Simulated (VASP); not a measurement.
CuI, 4 atoms in the cell. It takes space group P-3m1 (No. 164, trigonal). Conventional cell: a = 4.129 Å, b = 4.129 Å, c = 7.478 Å, α = 90.00°, β = 90.00°, γ = 120.00°. Cu (site symmetry 3m) has 4 I at 2.58 to 2.68 Å and 3 Cu at 2.74 Å within 3.4 Å. I (site symmetry 3m) has 4 Cu at 2.58 to 2.68 Å within 3.4 Å. 

* Program: VASP 6.6.1
* Task: single point
* Functional: PBEsol
* Potentials or basis: VASP PAW PBE potentials, release 64 (Cu, I)
* Cutoff: 600 eV
* k mesh: 3 × 3 × 2
* Occupations: methfessel-paxton, width 0.05 eV
* Spin: no spin polarisation
* Dipole correction: no
* Further INCAR settings: ALGO = Normal; EDIFF = 1e-06; NBANDS = 26

Potentials or basis: VASP PAW PBE potentials, release 64 (Cu, I).

Command:

```bash
$ cat potpaw_PBE.64/Cu/POTCAR potpaw_PBE.64/I/POTCAR > POTCAR
$ mpirun -np 1 vasp_std > vasp.out
```

Hardware: 1 thread of Intel(R) Xeon(R) Platinum 8375C CPU @ 2.90GHz (Ice Lake), on a shared host.

Task: Estimate the wall time of this run.

Result: It took 20 s on 1 thread of Intel(R) Xeon(R) Platinum 8375C CPU @ 2.90GHz (Ice Lake), with other jobs on the host, peak memory 0.27 GiB. Counts: scf iterations 15, k points 6.
